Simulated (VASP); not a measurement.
# Sn3SbSe (Pm-3m) in VASP: notebook

Runs on Sn3SbSe. Level: PBE. Tasks: single point, relaxation of cell and atoms.

All numbers are computed with VASP 6.6.1; they aren't measurements. Logs are shortened: lines on timing, memory, paths and dates and some standing lists are left out, and cuts for length are marked.

## (1) The cell of the first run

It takes space group Pm-3m (No. 221, cubic). Conventional cell: a = 5.762 Å, b = 5.762 Å, c = 5.762 Å, α = 90.00°, β = 90.00°, γ = 90.00°. Sn (site symmetry 4/mmm) has 2 Sb at 2.88 Å within 3.8 Å. Sb (site symmetry m-3m) has 6 Sn at 2.88 Å within 3.8 Å. Se (site symmetry m-3m) has 12 Sn at 4.07 Å and 8 Sb at 4.99 Å within 5.3 Å.

The cell was generated, and may not be a known phase.

## (2) Single point, PBE

Input file INCAR:

```
SYSTEM = Sn3SbSe
PREC = Accurate
ENCUT = 520
EDIFF = 1E-6
ISMEAR = 0
SIGMA = 0.1
LREAL = .False.
LASPH = .True.
NELM = 100
ALGO = Normal
ISIF = 2
LWAVE = .False.
LCHARG = .False.
GGA = PE
NBANDS = 34
```

Input file KPOINTS:

```
regular mesh
0
Gamma
  8 8 8
  0 0 0
```

Input file POSCAR:

```
Sn3SbSe
1.0
    5.7623802973      0.0000000000      0.0000000000
    0.0000000000      5.7623802973      0.0000000000
    0.0000000000      0.0000000000      5.7623802973
Sn Sb Se
3 1 1
Direct
    0.0000000000      0.5000000000      0.5000000000
    0.5000000000      0.0000000000      0.5000000000
    0.5000000000      0.5000000000      0.0000000000
    0.5000000000      0.5000000000      0.5000000000
    0.0000000000      0.0000000000      0.0000000000
```

Potentials or basis: VASP PAW PBE potentials, release 64 (Sn_d, Sb, Se).

Started as:

```bash
$ cat potpaw_PBE.64/Sn_d/POTCAR potpaw_PBE.64/Sb/POTCAR potpaw_PBE.64/Se/POTCAR > POTCAR
$ mpirun -np 1 vasp_std > vasp.out
```

OUTCAR:

```text
SYSTEM = Sn3SbSe
   PREC = Accurate
   ENCUT = 520
   EDIFF = 1E-6
   ISMEAR = 0
   LREAL = .False.
   LASPH = .True.
   NELM = 100
   ISIF = 2
   GGA = PE

 ion  position               nearest neighbor table
   1  0.000  0.500  0.500-   4 2.88   4 2.88
   2  0.500  0.000  0.500-   4 2.88   4 2.88
   3  0.500  0.500  0.000-   4 2.88   4 2.88
   4  0.500  0.500  0.500-   1 2.88   2 2.88   3 2.88   3 2.88   2 2.88   1 2.88
   5  0.000  0.000  0.000-

  LATTYP: Found a simple cubic cell.
 ALAT       =     5.7623802973

  Lattice vectors:

 A1 = (   5.7623802973,   0.0000000000,   0.0000000000)
 A2 = (   0.0000000000,   5.7623802973,   0.0000000000)
 A3 = (   0.0000000000,   0.0000000000,   5.7623802973)

Analysis of symmetry for initial positions (statically):
=====================================================================
 Subroutine PRICEL returns:
 Original cell was already a primitive cell.

 Routine SETGRP: Setting up the symmetry group for a
 simple cubic supercell.

 Subroutine GETGRP returns: Found 48 space group operations
 (whereof 48 operations were pure point group operations)
 out of a pool of 48 trial point group operations.

The static configuration has the point symmetry O_h .

Analysis of symmetry for dynamics (positions and initial velocities):
=====================================================================
 Subroutine PRICEL returns:
 Original cell was already a primitive cell.

 Routine SETGRP: Setting up the symmetry group for a
 simple cubic supercell.

 Subroutine GETGRP returns: Found 48 space group operations
 (whereof 48 operations were pure point group operations)
 out of a pool of 48 trial point group operations.

The dynamic configuration has the point symmetry O_h .

 Subroutine INISYM returns: Found 48 space group operations
 (whereof 48 operations are pure point group operations),
 and found     1 'primitive' translations

----------------------------------------------------------------------------------------

                                     Primitive cell

  volume of cell :     191.3400

  direct lattice vectors                    reciprocal lattice vectors
     5.762380297  0.000000000  0.000000000     0.173539397  0.000000000  0.000000000
     0.000000000  5.762380297  0.000000000     0.000000000  0.173539397  0.000000000
     0.000000000  0.000000000  5.762380297     0.000000000  0.000000000  0.173539397

  length of vectors
     5.762380297  5.762380297  5.762380297     0.173539397  0.173539397  0.173539397

  position of ions in fractional coordinates (direct lattice)
     0.000000000  0.500000000  0.500000000
     0.500000000  0.000000000  0.500000000
     0.500000000  0.500000000  0.000000000
     0.500000000  0.500000000  0.500000000
     0.000000000  0.000000000  0.000000000

  ion indices of the primitive-cell ions
   primitive index   ion index
                 1           1
                 2           2
                 3           3
                 4           4
                 5           5

----------------------------------------------------------------------------------------

 KPOINTS: regular mesh

Automatic generation of k-mesh.
 Grid dimensions read from file:
 generate k-points for:    8    8    8

 Generating k-lattice:

  Cartesian coordinates                     Fractional coordinates (reciprocal lattice)
     0.021692425  0.000000000  0.000000000     0.125000000  0.000000000  0.000000000
     0.000000000  0.021692425  0.000000000     0.000000000  0.125000000  0.000000000
     0.000000000  0.000000000  0.021692425     0.000000000  0.000000000  0.125000000

  Length of vectors
     0.021692425  0.021692425  0.021692425

  Shift w.r.t. Gamma in fractional coordinates (k-lattice)
     0.000000000  0.000000000  0.000000000

 Subroutine IBZKPT returns following result:
 ===========================================

 Found     35 irreducible k-points:

 Following reciprocal coordinates:
            Coordinates               Weight
  0.000000  0.000000  0.000000      1.000000
  0.125000  0.000000  0.000000      6.000000
  0.250000  0.000000  0.000000      6.000000
  0.375000  0.000000  0.000000      6.000000
  0.500000  0.000000  0.000000      3.000000
  0.125000  0.125000  0.000000     12.000000
[... 16 lines left out ...]
  0.375000  0.375000  0.125000     24.000000
  0.500000  0.375000  0.125000     24.000000
 [... further k-points ...]
   k-points           NKPTS =     35   k-points in BZ     NKDIM =     35   number of bands    NBANDS=     34
   number of dos      NEDOS =    301   number of ions     NIONS =      5
   total plane-waves  NPLWV = 110592
   dimension x,y,z NGX =    48 NGY =   48 NGZ =   48
   dimension x,y,z NGXF=    96 NGYF=   96 NGZF=   96
   ions per type =               3   1   1
   NGX,Y,Z   is equivalent  to a cutoff of  13.85, 13.85, 13.85 a.u.
   NGXF,Y,Z  is equivalent  to a cutoff of  27.70, 27.70, 27.70 a.u.
 SYSTEM =  Sn3SbSe
   PREC   = accura    normal or accurate (medium, high low for compatibility)
   ISTART =      0    job   : 0-new  1-cont  2-samecut
   ICHARG =      2    charge: 1-file 2-atom 10-const
   ISPIN  =      1    spin polarized calculation?
   LNONCOLLINEAR =      F non collinear calculations
   LSORBIT =      F    spin-orbit coupling
   LASPH  =      T    aspherical Exc in radial PAW
   ENCUT  =  520.0 eV  38.22 Ry    6.18 a.u.  10.71 10.71 10.71*2*pi/ulx,y,z
   NELM   =    100;   NELMIN=  2; NELMDL= -5     # of ELM steps
   EDIFF  = 0.1E-05   stopping-criterion for ELM
   LREAL  =      F    real-space projection
   EDIFFG = 0.1E-04   stopping-criterion for IOM
   NSW    =      0    number of steps for IOM
   IBRION =     -1    ionic relax: 0-MD 1-quasi-New 2-CG
   NFREE  =      0    steps in history (QN), initial steepest desc. (CG)
   ISIF   =      2    stress and relaxation
   ISYM   =      2    0-nonsym 1-usesym 2-fastsym
   POTIM  = 0.5000    time-step for ionic-motion
   TEBEG  =    0.0;   TEEND  =   0.0 temperature during run
   PSTRESS=    0.0 pullay stress
   NELECT =      53.0000    total number of electrons
   NUPDOWN=      -1.0000    fix difference up-down
   EMIN   =  10.00;   EMAX   =-10.00  energy-range for DOS
   EFERMI =   0.00;   METHOD = LEGACY
   ISMEAR =     0;   SIGMA  =   0.10  broadening in eV -4-tet -1-fermi 0-gaus
   EFERMI_NEDOS =   21; number of points for ismear=-14 and -15
   IALGO  =     38    algorithm
   IMIX   =      4    mixing-type and parameters
     AMIX     =   0.40;   BMIX     =  1.00
     AMIX_MAG =   1.60;   BMIX_MAG =  1.00
  volume/ion in A,a.u.               =      38.27       258.25
  Fermi-wavevector in a.u.,A,eV,Ry     =   1.067165  2.016649 15.494872  1.138841
  Thomas-Fermi vector in A             =   2.202773
   LORBIT       =      0    0 simple, 1 ext, 2 COOP (PROOUT), +10 PAW based schemes
   GGA     = PE    functional components
   LHFCALC =     F    Hartree Fock is set to
   AEXX    =    0.0000 exact exchange contribution
   IVDW    =     0    specifies the selected vdW correction
   LEPSILON=     F    determine dielectric tensor
   LRPA    =     F    only Hartree local field effects (RPA)
 non-spin polarized calculation
 Gauss-broadening in eV      SIGMA  =   0.10
  energy-cutoff  :      520.00
  volume of cell :      191.34
 maximum number of plane-waves:      5232
 NGX is ok and might be reduce to    48

 number of electron      53.0000016 magnetization

 Free energy of the ion-electron system (eV)
  ---------------------------------------------------
  ext. energy  EPLUGINS =         0.00000000
  ---------------------------------------------------
  free energy    TOTEN  =       -15.82145664 eV

  energy without entropy =      -15.80833020  energy(sigma->0) =      -15.81489342

 E-fermi :   3.9392     XC(G=0):  -8.4090

 val. band max:        3.9140272591   @ k =   0.5000   0.5000   0.1250
 cond. band min:       4.0128554755   @ k =   0.5000   0.3750   0.1250
 fundamental gap:      0.0988282163
 Fermi energy:         3.9391899917

 k-point     1 :       0.0000    0.0000    0.0000
  band No.  band energies     occupation
      1     -18.1489      2.00000
      2     -18.1489      2.00000
      3     -18.1477      2.00000
      4     -18.1382      2.00000
      5     -18.1382      2.00000
      6     -18.1382      2.00000
[... 26 lines left out ...]
     33       7.9821      0.00000
     34       7.9821      0.00000

 k-point     2 :       0.1250    0.0000    0.0000
  band No.  band energies     occupation
      1     -18.1489      2.00000
      2     -18.1484      2.00000
      3     -18.1458      2.00000
      4     -18.1382      2.00000
      5     -18.1382      2.00000
      6     -18.1381      2.00000
[... 26 lines left out ...]
     33       8.0281      0.00000
     34       8.3598      0.00000

 k-point     3 :       0.2500    0.0000    0.0000
  band No.  band energies     occupation
      1     -18.1488      2.00000
      2     -18.1469      2.00000
      3     -18.1408      2.00000
      4     -18.1381      2.00000
      5     -18.1381      2.00000
      6     -18.1380      2.00000
[... 26 lines left out ...]
     33       8.1554      0.00000
     34       8.8359      0.00000

 k-point     4 :       0.3750    0.0000    0.0000
  band No.  band energies     occupation
      1     -18.1488      2.00000
      2     -18.1449      2.00000
      3     -18.1380      2.00000
      4     -18.1380      2.00000
      5     -18.1378      2.00000
      6     -18.1371      2.00000
[... 26 lines left out ...]
     33       7.0817      0.00000
     34       8.3185      0.00000

 k-point     5 :       0.5000    0.0000    0.0000
  band No.  band energies     occupation
      1     -18.1487      2.00000
      2     -18.1437      2.00000
      3     -18.1383      2.00000
      4     -18.1380      2.00000
      5     -18.1380      2.00000
      6     -18.1378      2.00000
[... 621 lines left out ...]
 k-point    22 :       0.5000    0.2500    0.1250
  band No.  band energies     occupation
      1     -18.1473      2.00000
      2     -18.1442      2.00000
      3     -18.1406      2.00000
      4     -18.1405      2.00000
      5     -18.1373      2.00000
      6     -18.1358      2.00000
[... 26 lines left out ...]
     33       6.2173      0.00000
     34       8.9212      0.00000

 k-point    23 :       0.3750    0.3750    0.1250
  band No.  band energies     occupation
      1     -18.1462      2.00000
      2     -18.1452      2.00000
      3     -18.1410      2.00000
      4     -18.1410      2.00000
      5     -18.1372      2.00000
      6     -18.1354      2.00000
[... 26 lines left out ...]
     33       7.0424      0.00000
     34       7.3357      0.00000

 k-point    24 :       0.5000    0.3750    0.1250
  band No.  band energies     occupation
      1     -18.1459      2.00000
      2     -18.1445      2.00000
      3     -18.1422      2.00000
      4     -18.1413      2.00000
      5     -18.1372      2.00000
      6     -18.1351      2.00000
[... 26 lines left out ...]
     33       6.5308      0.00000
     34       7.1671      0.00000

 [... further k-points ...]
[... 5 lines left out ...]
  --------------------------------------------------------------------------------------
  -------------------------------------------------------------------------------------
  Total        0.0081244      0.0081244      0.0081244     -0.0000000     -0.0000000      0.0000000
  in kB        0.0680293      0.0680293      0.0680293     -0.0000000     -0.0000000      0.0000000
  external PRESSURE =       0.0680293 kB  Pullay stress =       0.0000000 kB

 VOLUME and BASIS-vectors are now :
 -----------------------------------------------------------------------------
  energy-cutoff  :      520.00
  volume of cell :      191.34
      direct lattice vectors                 reciprocal lattice vectors
     5.762380297  0.000000000  0.000000000     0.173539397  0.000000000  0.000000000
     0.000000000  5.762380297  0.000000000     0.000000000  0.173539397  0.000000000
     0.000000000  0.000000000  5.762380297     0.000000000  0.000000000  0.173539397

 POSITION                                       TOTAL-FORCE (eV/Angst)
 -----------------------------------------------------------------------------------
      0.00000      2.88119      2.88119         0.000000      0.000000      0.000000
      2.88119      0.00000      2.88119         0.000000      0.000000      0.000000
      2.88119      2.88119      0.00000         0.000000      0.000000      0.000000
      2.88119      2.88119      2.88119         0.000000      0.000000      0.000000
      0.00000      0.00000      0.00000         0.000000      0.000000      0.000000
 -----------------------------------------------------------------------------------
    total drift:                                0.000000      0.000000     -0.000000

  FREE ENERGIE OF THE ION-ELECTRON SYSTEM (eV)
  ---------------------------------------------------
  free  energy   TOTEN  =       -15.8214566424 eV

  energy  without entropy=      -15.8083302029  energy(sigma->0) =      -15.81489342
```

It took 1.7 min on 1 thread of Intel Xeon 6975P-C (Granite Rapids), shared host; peak memory 0.45 GiB.

What came out:

```
Free energy            : -15.8215 eV
Pressure               : 0.0 GPa
Band gap on the k mesh : zero (an odd number of electrons rules out a gap without spin polarisation)
```

Caveat: spin-orbit coupling is left out, which moves the levels of the heavy elements.

## (3) Relaxation of cell and atoms, PBE

This run uses another cell than the first one, of 37.07 Å³/atom.

Input file INCAR:

```
SYSTEM = Sn3SbSe
PREC = Accurate ; ENCUT = 600
EDIFF = 1E-6 ; ISMEAR = 0
SIGMA = 0.1 ; LREAL = .FALSE.
LASPH = .TRUE. ; NELM = 80
ALGO = Normal ; ISIF = 3
LWAVE = .FALSE. ; LCHARG = .FALSE.
GGA = PE ; IBRION = 2
NSW = 100 ; EDIFFG = -0.01
```

Input file KPOINTS:

```
Automatic mesh
0
G
  8 8 8
  0 0 0
```

Edit POSCAR of step 2 so:

```diff
@@ -2,5 +2,5 @@
 1.0
-    5.7623802973      0.0000000000      0.0000000000
-    0.0000000000      5.7623802973      0.0000000000
-    0.0000000000      0.0000000000      5.7623802973
+    5.7015776126      0.0000000000      0.0000000000
+    0.0000000000      5.7015776126      0.0000000000
+    0.0000000000      0.0000000000      5.7015776126
 Sn Sb Se
```

Potentials or basis: VASP PAW PBE potentials, release 64 (Sn_d, Sb, Se).

Started as:

```bash
$ cat potpaw_PBE.64/Sn_d/POTCAR potpaw_PBE.64/Sb/POTCAR potpaw_PBE.64/Se/POTCAR > POTCAR
$ mpirun -np 1 vasp_std > vasp.out
```

Run time: 2.8 min. Hardware: 1 thread of Intel Xeon 6975P-C (Granite Rapids), shared host; peak memory 0.5 GiB.

It converged, with:

| Item | Value |
| --- | --- |
| Free energy | -15.8212 eV |
| Relaxed volume | 38.33 Å³/atom |
| Relaxed cell | a = 5.766 Å, b = 5.766 Å, c = 5.766 Å, α = 90.00°, β = 90.00°, γ = 90.00° |
| Space group after relaxing (to 0.1 Å) | Pm-3m (No. 221) |
| Energy gained by relaxing | 3.8 meV/atom |
| Ionic steps | 2 |
| Pressure after relaxing | 0.0 GPa |
| Band gap on the k mesh | zero (an odd number of electrons rules out a gap without spin polarisation) |

The path:
```tsv
step	energy change (eV)	largest force (eV/Å)	pressure (GPa)	volume (Å³)
1	0.0000	0.0000	1.01	185.35
2	-0.0188	0.0000	0.00	191.67
```

Final structure:
```cif
data_structure
_symmetry_space_group_name_H-M 'P 1'
_symmetry_Int_Tables_number 1
_cell_length_a 5.7657
_cell_length_b 5.7657
_cell_length_c 5.7657
_cell_angle_alpha 90.000
_cell_angle_beta 90.000
_cell_angle_gamma 90.000
_cell_volume 191.67
loop_
_atom_site_label
_atom_site_type_symbol
_atom_site_fract_x
_atom_site_fract_y
_atom_site_fract_z
_atom_site_occupancy
Sn1 Sn 0.00000 0.50000 0.50000 1
Sn2 Sn 0.50000 0.00000 0.50000 1
Sn3 Sn 0.50000 0.50000 0.00000 1
Sb1 Sb 0.50000 0.50000 0.50000 1
Se1 Se 0.00000 0.00000 0.00000 1
```

Levels at points of the mesh, in eV from the Fermi level:
| k point | band 22 | band 23 | band 24 | band 25 | band 26 | band 27 | band 28 | band 29 | band 30 | band 31 |
| --- | --- | --- | --- | --- | --- | --- | --- | --- | --- | --- |
| (0.00, 0.00, 0.00) | -4.56 | -4.56 | -1.48 | -1.48 | -1.48 | 0.93 | 0.93 | 0.93 | 1.85 | 1.85 |
| (0.50, 0.00, 0.00) | -4.32 | -1.74 | -1.74 | -1.12 | -0.35 | 0.17 | 0.63 | 0.63 | 0.93 | 0.93 |
| (0.50, 0.50, 0.00) | -1.75 | -1.74 | -1.74 | -1.35 | -0.17 | -0.17 | 0.30 | 0.30 | 1.00 | 1.97 |
| (0.50, 0.50, 0.50) | -2.84 | -2.84 | 0.39 | 0.39 | 0.39 | 0.96 | 0.96 | 0.96 | 1.05 | 1.05 |

Caveat: spin-orbit coupling is left out, which moves the levels of the heavy elements.

The gap in the log of VASP goes by the Fermi energy; the results here count the filled bands.